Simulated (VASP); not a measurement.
Runs of VASP 6.6.1 on WC. The structure is that of space group Fm-3m (No. 225), or close to it. The cells are those of the table. 

```csv
task,cell,k mesh,smearing,gap on the mesh (eV),pressure (GPa)
single point,"a = 3.099 Å, angles 120.0, 120.0, 90.0°, 2 atoms",8 × 8 × 8,gaussian 0.2 eV,none,0.6
single point,"a = 3.097 Å, angles 120.0, 120.0, 90.0°, 2 atoms",7 × 7 × 7,gaussian 0.2 eV,none,0.5
relaxation of cell and atoms,"relaxed from a = 3.287 Å, angles 60.0°, 2 atoms",7 × 7 × 7,gaussian 0.2 eV,-,0.1
single point,"a = 3.125 Å, angles 58.8°, 2 atoms",6 × 6 × 6,gaussian 0.1 eV,none,(a)
single point,"a = 3.097, b = 3.097, c = 3.099 Å, angles 60.0, 60.0, 60.0°, 2 atoms",7 × 7 × 7,gaussian 0.2 eV,none,0.6
relaxation of cell and atoms,"relaxed from a = 3.482 Å, angles 60.0°, 2 atoms",7 × 7 × 7,gaussian 0.2 eV,-,0.7
```

Alike in all rows: level PBE; potentials or basis VASP PAW PBE potentials, release 64 (W_sv, C); no spin polarisation; cutoff (eV) 600.

Question: Fill in the values left out.

Answer: (a) 1.7.

Caveats: some runs use coarse meshes; spin-orbit coupling is left out, which moves the levels of the heavy elements; the bands computed are all filled at some k points, so no gap is given (some runs).

A k mesh can miss the band edges, and the runs leave out spin-orbit coupling on W.

A gap of «none» marks levels without a gap at the run's occupations.

Wall time of the runs with 2 atoms in the input: PBE single point (4 runs), 9.8 to 17 s each; PBE cell relaxation (2 runs), 24 to 26 s each. They ran on one MPI rank of AMD EPYC 9R45 (Zen 5) or Intel Xeon 6975P-C (Granite Rapids). Launch command: `mpirun -np 1 vasp_std > vasp.out`. The times give a sense of scale, and aren't a controlled comparison. The hosts were shared with other jobs.
